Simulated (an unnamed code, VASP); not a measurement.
**Two plane-wave programs on B3N4**

INCAR

```
ALGO     = Normal         # electronic algorithm
DIPOL    = 0.5 0.5 0.315
EDIFF    = 1E-6           # SCF threshold, eV
ENCUT    = 520            # plane-wave cutoff, eV
GGA      = PE             # functional
IDIPOL   = 3            
ISIF     = 2              # what is computed and relaxed
ISMEAR   = 0              # smearing method
IVDW     = 12             # dispersion correction
LASPH    = T              # aspherical terms in the spheres
LCHARG   = F              # write CHGCAR
LDIPOL   = T            
LREAL    = F              # projectors in reciprocal space
LWAVE    = F              # write WAVECAR
NBANDS   = 42             # bands
NELM     = 100            # most SCF steps
PREC     = Accurate       # precision mode
SIGMA    = 0.05           # smearing width, eV
```

Contents of KPOINTS:

```
k-points
0
Gamma
  6 8 1
```

The input POSCAR:

```
B3N4
1.0
    5.0107822389      0.0000000000      0.0000000000
   -1.2526955597      3.3759068817      0.0000000000
    0.0000000000      0.0000000000     23.4409409452
N B
8 6
Direct
    0.0225224603      0.0900898411      0.1706416141
    0.5225224603      0.0900898411      0.1706416141
    0.3069455752      0.2277823008      0.2610541488
    0.8069455752      0.2277823008      0.2610541488
    0.0866484587      0.3466275527      0.3533460338
    0.5866484587      0.3466275527      0.3533460338
    0.5937108248      1.1248772852      0.5264695207
    0.5937108248      1.1248772852      0.5733959646
    0.2842051402      0.1368205610      0.2007528062
    0.7842051402      0.1368205610      0.2007528062
    0.0673540684      0.2694189847      0.2895469474
    0.5673540684      0.2694189847      0.2895469474
    0.3437108248      0.3748772852      0.3814241487
    0.8437108248      0.3748772852      0.3814241487
```

Input for the unnamed code:

```yaml
crystal:
  lattice:
    - [5.0107822389, 0.0, 0.0]
    - [-1.2526955597, 3.3759068817, 0.0]
    - [0.0, 0.0, 23.4409409452]
  atoms:
    - { symbol: "N", position: [0.0225224603, 0.0900898411, 0.1706416141] }
    - { symbol: "N", position: [0.5225224603, 0.0900898411, 0.1706416141] }
    - { symbol: B, position: [0.2842051402, 0.136820561, 0.2007528062] }
    - { symbol: B, position: [0.7842051402, 0.136820561, 0.2007528062] }
    - { symbol: "N", position: [0.3069455752, 0.2277823008, 0.2610541488] }
    - { symbol: "N", position: [0.8069455752, 0.2277823008, 0.2610541488] }
    - { symbol: B, position: [0.0673540684, 0.2694189847, 0.2895469474] }
    - { symbol: B, position: [0.5673540684, 0.2694189847, 0.2895469474] }
    - { symbol: "N", position: [0.0866484587, 0.3466275527, 0.3533460338] }
    - { symbol: "N", position: [0.5866484587, 0.3466275527, 0.3533460338] }
    - { symbol: B, position: [0.3437108248, 0.3748772852, 0.3814241487] }
    - { symbol: B, position: [0.8437108248, 0.3748772852, 0.3814241487] }
    - { symbol: "N", position: [0.5937108248, 1.1248772852, 0.5264695207] }
    - { symbol: "N", position: [0.5937108248, 1.1248772852, 0.5733959646] }
basis:
  ecutwfc: 420
kpoints:
  mp_grid: { grid: [6, 8, 1] }
hamiltonian:
  xc: pbe
  pseudopotentials: { kind: paw, paw: { folder: soft_1 } }
  dispersion: d3bj
scf:
  occupations: { method: gaussian, width: 0.05 }
output:
  forces: true
  eigenvalues: true
efield:
  axis: 3
  dipole_correction: true
  ramp_width: 0.04
```

Alike in both runs: task single point; functional PBE; dispersion D3(BJ); k mesh 6 × 8 × 1; occupations gaussian, width 0.05 eV; no spin polarisation.

|  | VASP | unnamed code |
| --- | --- | --- |
| version | VASP 6.6.1 | unnamed code |
| potentials or method | VASP PAW PBE potentials, release 64 (N, B) | scalar-relativistic, plane waves, PAW |
| plane-wave cutoff (eV) | 520 | 420 |
| valence electrons in the cell | 58 | 58 |

```tsv
	VASP	unnamed code	unnamed code less VASP
gap on the k mesh at the Fermi level (eV)	none	none	-
rms of the force components (eV/Å)	1.171	1.072	-0.0983
```

A gap of «none» marks a metal or a gap that the smearing closes. The unnamed code's warnings: vacuum below fermi.

Noted on VASP's run: the standard files for N, O and F lose accuracy on very short bonds.

Time and hardware:

- unnamed code: 170 s of wall time on 1 thread of an Arm Neoverse N1, started by `dft run input.yaml --threads 1 --pin off --max-ram 3072MiB --backend cpu --events-out ev --progress --plain --runs-dir out`.

Each run was timed once on a shared host, so it is rough. A time includes anything else that the run computed. The unnamed code was a development build.
